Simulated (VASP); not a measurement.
# ScIr3 (Pm-3m) in VASP: notebook

ScIr3 is run at these levels: LDA; tasks: single point, relaxation of cell and atoms.

Everything below comes from runs of VASP 6.6.1. Logs are shortened: lines on timing, memory, paths and dates and some standing lists are left out, and cuts for length are marked.

### 1 The cell of the first run

Symmetry: Pm-3m, No. 221, cubic system. Conventional cell: a = 3.871 Å, b = 3.871 Å, c = 3.871 Å, α = 90.00°, β = 90.00°, γ = 90.00°. Sc (site symmetry m-3m) has 12 Ir at 2.74 Å within 3.6 Å. Ir (site symmetry 4/mmm) has 4 Sc at 2.74 Å and 8 Ir at 2.74 Å within 3.6 Å.

### 2 Single point, LDA

INCAR reads:

```
SYSTEM = ScIr3
PREC = Accurate
ENCUT = 500
EDIFF = 1E-6
ISMEAR = -1
SIGMA = 0.1
LREAL = .False.
LASPH = .True.
NELM = 120
ALGO = Normal
ISIF = 2
LWAVE = .False.
LCHARG = .False.
GGA = CA
NBANDS = 27
GGA_COMPAT = .False.
```

KPOINTS reads:

```
Automatic mesh
0
Gamma
  15 15 15
  0 0 0
```

POSCAR reads:

```
ScIr3
1.0
    3.8711456078      0.0000000000      0.0000000000
    0.0000000000      3.8711456078      0.0000000000
    0.0000000000      0.0000000000      3.8711456078
Sc Ir
1 3
Direct
    0.0000000000      0.0000000000      0.0000000000
    0.0000000000      0.5000000000      0.5000000000
    0.5000000000      0.5000000000      0.0000000000
    0.5000000000      0.0000000000      0.5000000000
```

Potentials or basis: VASP PAW LDA potentials, release 64 (Sc_sv, Ir).

Started as:

```console
$ cat potpaw_LDA.64/Sc_sv/POTCAR potpaw_LDA.64/Ir/POTCAR > POTCAR
$ mpirun -np 1 vasp_std > vasp.out
```

OUTCAR:

```text
SYSTEM = ScIr3
   PREC = Accurate
   ENCUT = 500
   EDIFF = 1E-6
   ISMEAR = -1
   LREAL = .False.
   LASPH = .True.
   NELM = 120
   ISIF = 2
   GGA = CA

 ion  position               nearest neighbor table
   1  0.000  0.000  0.000-   2 2.74   3 2.74   4 2.74   2 2.74   4 2.74   2 2.74   3 2.74   2 2.74
                             3 2.74   4 2.74   4 2.74   3 2.74
   2  0.000  0.500  0.500-   1 2.74   3 2.74   4 2.74   1 2.74   3 2.74   1 2.74   4 2.74   1 2.74
                             3 2.74   4 2.74   3 2.74   4 2.74
   3  0.500  0.500  0.000-   1 2.74   2 2.74   4 2.74   2 2.74   4 2.74   1 2.74   4 2.74   4 2.74
                             1 2.74   2 2.74   2 2.74   1 2.74
   4  0.500  0.000  0.500-   1 2.74   2 2.74   3 2.74   1 2.74   3 2.74   2 2.74   3 2.74   3 2.74
                             1 2.74   2 2.74   1 2.74   2 2.74

  LATTYP: Found a simple cubic cell.
 ALAT       =     3.8711456078

  Lattice vectors:

 A1 = (   3.8711456078,   0.0000000000,   0.0000000000)
 A2 = (   0.0000000000,   3.8711456078,   0.0000000000)
 A3 = (   0.0000000000,   0.0000000000,   3.8711456078)

Analysis of symmetry for initial positions (statically):
=====================================================================
 Subroutine PRICEL returns:
 Original cell was already a primitive cell.

 Routine SETGRP: Setting up the symmetry group for a
 simple cubic supercell.

 Subroutine GETGRP returns: Found 48 space group operations
 (whereof 48 operations were pure point group operations)
 out of a pool of 48 trial point group operations.

The static configuration has the point symmetry O_h .

Analysis of symmetry for dynamics (positions and initial velocities):
=====================================================================
 Subroutine PRICEL returns:
 Original cell was already a primitive cell.

 Routine SETGRP: Setting up the symmetry group for a
 simple cubic supercell.

 Subroutine GETGRP returns: Found 48 space group operations
 (whereof 48 operations were pure point group operations)
 out of a pool of 48 trial point group operations.

The dynamic configuration has the point symmetry O_h .

 Subroutine INISYM returns: Found 48 space group operations
 (whereof 48 operations are pure point group operations),
 and found     1 'primitive' translations

----------------------------------------------------------------------------------------

                                     Primitive cell

  volume of cell :      58.0121

  direct lattice vectors                    reciprocal lattice vectors
     3.871145608  0.000000000  0.000000000     0.258321464  0.000000000  0.000000000
     0.000000000  3.871145608  0.000000000     0.000000000  0.258321464  0.000000000
     0.000000000  0.000000000  3.871145608     0.000000000  0.000000000  0.258321464

  length of vectors
     3.871145608  3.871145608  3.871145608     0.258321464  0.258321464  0.258321464

  position of ions in fractional coordinates (direct lattice)
     0.000000000  0.000000000  0.000000000
     0.000000000  0.500000000  0.500000000
     0.500000000  0.500000000  0.000000000
     0.500000000  0.000000000  0.500000000

  ion indices of the primitive-cell ions
   primitive index   ion index
                 1           1
                 2           2
                 3           3
                 4           4

----------------------------------------------------------------------------------------

 KPOINTS: Automatic mesh

Automatic generation of k-mesh.
 Grid dimensions read from file:
 generate k-points for:   15   15   15

 Generating k-lattice:

  Cartesian coordinates                     Fractional coordinates (reciprocal lattice)
     0.017221431  0.000000000  0.000000000     0.066666667  0.000000000  0.000000000
     0.000000000  0.017221431  0.000000000     0.000000000  0.066666667  0.000000000
     0.000000000  0.000000000  0.017221431     0.000000000  0.000000000  0.066666667

  Length of vectors
     0.017221431  0.017221431  0.017221431

  Shift w.r.t. Gamma in fractional coordinates (k-lattice)
     0.000000000  0.000000000  0.000000000

 Subroutine IBZKPT returns following result:
 ===========================================

 Found    120 irreducible k-points:

 Following reciprocal coordinates:
            Coordinates               Weight
  0.000000  0.000000  0.000000      1.000000
  0.066667  0.000000  0.000000      6.000000
  0.133333  0.000000  0.000000      6.000000
  0.200000  0.000000  0.000000      6.000000
  0.266667  0.000000  0.000000      6.000000
  0.333333  0.000000  0.000000      6.000000
[... 16 lines left out ...]
  0.266667  0.200000  0.000000     24.000000
  0.333333  0.200000  0.000000     24.000000
 [... further k-points ...]
   k-points           NKPTS =    120   k-points in BZ     NKDIM =    120   number of bands    NBANDS=     27
   number of dos      NEDOS =    301   number of ions     NIONS =      4
   total plane-waves  NPLWV =  21952
   dimension x,y,z NGX =    28 NGY =   28 NGZ =   28
   dimension x,y,z NGXF=    56 NGYF=   56 NGZF=   56
   ions per type =               1   3
   NGX,Y,Z   is equivalent  to a cutoff of  12.02, 12.02, 12.02 a.u.
   NGXF,Y,Z  is equivalent  to a cutoff of  24.05, 24.05, 24.05 a.u.
 SYSTEM =  ScIr3
   PREC   = accura    normal or accurate (medium, high low for compatibility)
   ISTART =      0    job   : 0-new  1-cont  2-samecut
   ICHARG =      2    charge: 1-file 2-atom 10-const
   ISPIN  =      1    spin polarized calculation?
   LNONCOLLINEAR =      F non collinear calculations
   LSORBIT =      F    spin-orbit coupling
   LASPH  =      T    aspherical Exc in radial PAW
   ENCUT  =  500.0 eV  36.75 Ry    6.06 a.u.   7.06  7.06  7.06*2*pi/ulx,y,z
   NELM   =    120;   NELMIN=  2; NELMDL= -5     # of ELM steps
   EDIFF  = 0.1E-05   stopping-criterion for ELM
   LREAL  =      F    real-space projection
   EDIFFG = 0.1E-04   stopping-criterion for IOM
   NSW    =      0    number of steps for IOM
   IBRION =     -1    ionic relax: 0-MD 1-quasi-New 2-CG
   NFREE  =      0    steps in history (QN), initial steepest desc. (CG)
   ISIF   =      2    stress and relaxation
   ISYM   =      2    0-nonsym 1-usesym 2-fastsym
   POTIM  = 0.5000    time-step for ionic-motion
   TEBEG  =    0.0;   TEEND  =   0.0 temperature during run
   PSTRESS=    0.0 pullay stress
   NELECT =      38.0000    total number of electrons
   NUPDOWN=      -1.0000    fix difference up-down
   EMIN   =  10.00;   EMAX   =-10.00  energy-range for DOS
   EFERMI =   0.00;   METHOD = LEGACY
   ISMEAR =    -1;   SIGMA  =   0.10  broadening in eV -4-tet -1-fermi 0-gaus
   EFERMI_NEDOS =   21; number of points for ismear=-14 and -15
   IALGO  =     38    algorithm
   IMIX   =      4    mixing-type and parameters
     AMIX     =   0.40;   BMIX     =  1.00
     AMIX_MAG =   1.60;   BMIX_MAG =  1.00
  volume/ion in A,a.u.               =      14.50        97.87
  Fermi-wavevector in a.u.,A,eV,Ry     =   1.421772  2.686759 27.503289  2.021435
  Thomas-Fermi vector in A             =   2.542546
   LORBIT       =      0    0 simple, 1 ext, 2 COOP (PROOUT), +10 PAW based schemes
   GGA     = CA    functional components
   LHFCALC =     F    Hartree Fock is set to
   AEXX    =    0.0000 exact exchange contribution
   IVDW    =     0    specifies the selected vdW correction
   LEPSILON=     F    determine dielectric tensor
   LRPA    =     F    only Hartree local field effects (RPA)
 non-spin polarized calculation
  energy-cutoff  :      500.00
  volume of cell :       58.01
 maximum number of plane-waves:      1484
   NGX = 15   NGY = 15   NGZ = 15

 number of electron      38.0000001 magnetization

 Free energy of the ion-electron system (eV)
  ---------------------------------------------------
  ext. energy  EPLUGINS =         0.00000000
  ---------------------------------------------------
  free energy    TOTEN  =       -40.30128822 eV

  energy without entropy =      -40.17620645  energy(sigma->0) =      -40.23874733

 E-fermi :   8.5923     XC(G=0): -13.6347

 val. band max:        8.5922376529   @ k =   0.4667   0.4000   0.2667
 cond. band min:       8.5935663882   @ k =   0.4000   0.4000   0.0667
 fundamental gap:      0.0013287352
 Fermi energy:         8.5922984145

 k-point     1 :       0.0000    0.0000    0.0000
  band No.  band energies     occupation
      1     -38.8881      2.00000
      2     -17.9599      2.00000
      3     -17.9599      2.00000
      4     -17.9599      2.00000
      5      -0.6985      2.00000
      6       2.1397      2.00000
[... 19 lines left out ...]
     26      14.2581      0.00000
     27      14.2581      0.00000

 k-point     2 :       0.0667    0.0000    0.0000
  band No.  band energies     occupation
      1     -38.8878      2.00000
      2     -17.9641      2.00000
      3     -17.9607      2.00000
      4     -17.9607      2.00000
      5      -0.6346      2.00000
      6       2.1833      2.00000
[... 19 lines left out ...]
     26      14.2566      0.00000
     27      14.3267      0.00000

 k-point     3 :       0.1333    0.0000    0.0000
  band No.  band energies     occupation
      1     -38.8870      2.00000
      2     -17.9758      2.00000
      3     -17.9628      2.00000
      4     -17.9628      2.00000
      5      -0.4455      2.00000
      6       2.3104      2.00000
[... 19 lines left out ...]
     26      14.2509      0.00000
     27      14.6447      0.00000

 k-point     4 :       0.2000    0.0000    0.0000
  band No.  band energies     occupation
      1     -38.8857      2.00000
      2     -17.9930      2.00000
      3     -17.9660      2.00000
      4     -17.9660      2.00000
      5      -0.1401      2.00000
      6       2.5085      2.00000
[... 19 lines left out ...]
     26      14.2275      0.00000
     27      15.2775      0.00000
[... 516 lines left out ...]
      4     -17.9719      2.00000
      5       0.3700      2.00000
      6       2.8669      2.00000
[... 19 lines left out ...]
     26      13.4137      0.00000
     27      14.8594      0.00000

 k-point    23 :       0.2667    0.2000    0.0000
  band No.  band energies     occupation
      1     -38.8826      2.00000
      2     -18.0151      2.00000
      3     -17.9885      2.00000
      4     -17.9754      2.00000
      5       0.7410      2.00000
      6       3.1115      2.00000
[... 19 lines left out ...]
     26      13.2624      0.00000
     27      15.0694      0.00000

 k-point    24 :       0.3333    0.2000    0.0000
  band No.  band energies     occupation
      1     -38.8815      2.00000
      2     -18.0278      2.00000
      3     -17.9916      2.00000
      4     -17.9788      2.00000
      5       1.1775      2.00000
      6       3.3699      2.00000
[... 19 lines left out ...]
     26      13.2221      0.00000
     27      15.3836      0.00000

 [... further k-points ...]

------------------------ aborting loop because EDIFF is reached ----------------------------------------

  FORCE on cell =-STRESS in cart. coord.  units (eV):
  Direction    XX          YY          ZZ          XY          YZ          ZX
  --------------------------------------------------------------------------------------
  -------------------------------------------------------------------------------------
  Total        0.6447927      0.6447927      0.6447927      0.0000000     -0.0000000      0.0000000
  in kB       17.8078767     17.8078767     17.8078767      0.0000000     -0.0000000      0.0000000
  external PRESSURE =      17.8078767 kB  Pullay stress =       0.0000000 kB

 VOLUME and BASIS-vectors are now :
 -----------------------------------------------------------------------------
  energy-cutoff  :      500.00
  volume of cell :       58.01
      direct lattice vectors                 reciprocal lattice vectors
     3.871145608  0.000000000  0.000000000     0.258321464  0.000000000  0.000000000
     0.000000000  3.871145608  0.000000000     0.000000000  0.258321464  0.000000000
     0.000000000  0.000000000  3.871145608     0.000000000  0.000000000  0.258321464

 POSITION                                       TOTAL-FORCE (eV/Angst)
 -----------------------------------------------------------------------------------
      0.00000      0.00000      0.00000         0.000000      0.000000      0.000000
      0.00000      1.93557      1.93557         0.000000      0.000000      0.000000
      1.93557      1.93557      0.00000         0.000000      0.000000      0.000000
      1.93557      0.00000      1.93557         0.000000      0.000000      0.000000
 -----------------------------------------------------------------------------------
    total drift:                                0.000000      0.000000      0.000000

  FREE ENERGIE OF THE ION-ELECTRON SYSTEM (eV)
  ---------------------------------------------------
  free  energy   TOTEN  =       -40.3012882220 eV

  energy  without entropy=      -40.1762064479  energy(sigma->0) =      -40.23874733
```

Wall time 2 min (1 thread of Intel Xeon 6975P-C, shared host); peak memory 0.27 GiB.

Results:

```yaml
Free_energy: -40.3013 eV
Pressure: 1.8 GPa
Band_gap_on_the_k_mesh: zero (bands 19 and 20 overlap by 2.72 eV)
```

Levels at points of the mesh, in eV from the Fermi level:
| k point | band 16 | band 17 | band 18 | band 19 | band 20 | band 21 | band 22 | band 23 |
| --- | --- | --- | --- | --- | --- | --- | --- | --- |
| (0.00, 0.00, 0.00) | 0.16 | 1.58 | 2.12 | 2.12 | 2.12 | 3.13 | 3.13 | 3.13 |

Caveat: spin-orbit coupling is left out, which moves the levels of the heavy elements.

[end of part 1 of 2]
